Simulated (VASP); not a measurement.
Set up this calculation in VASP 6.6.1, as the native input.

* Task: single point
* Functional: PBE
* Potentials or basis: VASP PAW PBE potentials, release 64 (Mn_pv)
* Cutoff: 520 eV
* k mesh: 9 × 9 × 13
* Occupations: fermi-dirac, width 0.1 eV
* Spin: no spin polarisation
* Dipole correction: no
* Further INCAR settings: ALGO = Normal; EDIFF = 1e-07; NBANDS = 26

The structure of Mn lies in POSCAR:

```
Mn
1.0
    3.9061941644      0.0000000000      0.0000000000
   -1.9530970822      3.3828633785      0.0000000000
    0.0000000000      0.0000000000      2.4499825464
Mn
3
Direct
    0.0000000000      0.0000000000      0.0000000000
    0.3333333333      0.6666666667      0.5000000000
    0.6666666667      0.3333333333      0.5000000000
```

One way to write it, as run:

INCAR

```
SYSTEM = Mn
  PREC = Accurate
  ENCUT = 520
  EDIFF = 1E-7
  ISMEAR = -1
  SIGMA = 0.1
  LREAL = .False.
  LASPH = .True.
  NELM = 60
  ALGO = Normal
  ISIF = 2
  LWAVE = .False.
  LCHARG = .False.
  GGA = PE
  NBANDS = 26
```

KPOINTS

```
Automatic mesh
0
Gamma
  9 9 13
  0 0 0
```

Potentials or basis: VASP PAW PBE potentials, release 64 (Mn_pv).

The run is started by

```console
$ cat potpaw_PBE.64/Mn_pv/POTCAR > POTCAR
$ mpirun -np 1 vasp_std > vasp.out
```

Results of the run:

| Property | Result |
| --- | --- |
| Pressure | 0.0 GPa |

Caveat: the run has no spin polarisation.

Run time: 52 s on 1 thread of Intel(R) Xeon(R) 6975P-C (Granite Rapids), on a shared host, peak memory 0.18 GiB.
